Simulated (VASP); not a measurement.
Set up this calculation in VASP 6.6.1, as the native input.

```
Task                   : single point
Functional             : LDA
Potentials or basis    : VASP PAW LDA potentials, release 64 (Mg, S)
Cutoff                 : 600 eV
k mesh                 : 4 × 4 × 4
Occupations            : gaussian, width 0.01 eV
Spin                   : no spin polarisation
Dipole correction      : no
Further INCAR settings : ALGO = Normal; EDIFF = 1e-06; NBANDS = 11
```

The structure of MgS lies in POSCAR:

```
MgS
1.0
    0.0000000000      2.6015177400      2.6015177400
    2.6015177400      0.0000000000      2.6015177400
    2.6015177400      2.6015177400      0.0000000000
Mg S
1 1
Direct
    0.0000000000      0.0000000000      0.0000000000
    0.5000000000      0.5000000000      0.5000000000
```

The input as run:

INCAR

```
PREC = Accurate
ENCUT = 600
EDIFF = 1E-6
ISMEAR = 0
SIGMA = 0.01
LREAL = F
LASPH = T
NELM = 120
ALGO = Normal
ISIF = 2
LWAVE = F
LCHARG = F
NBANDS = 11
GGA_COMPAT = F
```

KPOINTS

```
Automatic mesh
0
Gamma
  4 4 4
```

Potentials or basis: VASP PAW LDA potentials, release 64 (Mg, S).

Launch:

```console
$ cat potpaw_LDA.64/Mg/POTCAR potpaw_LDA.64/S/POTCAR > POTCAR
$ mpirun -np 1 vasp_std > vasp.out
```

Results of the run:

- Pressure: -3.4 GPa
- Band gap on the k mesh: 2.53 eV (least direct gap 3.48 eV)

Caveat: the k points lie up to 0.52 Å⁻¹ apart.

It took 11 s on 1 thread of Intel Xeon 8481C, with other jobs on the host, peak memory 0.14 GiB.
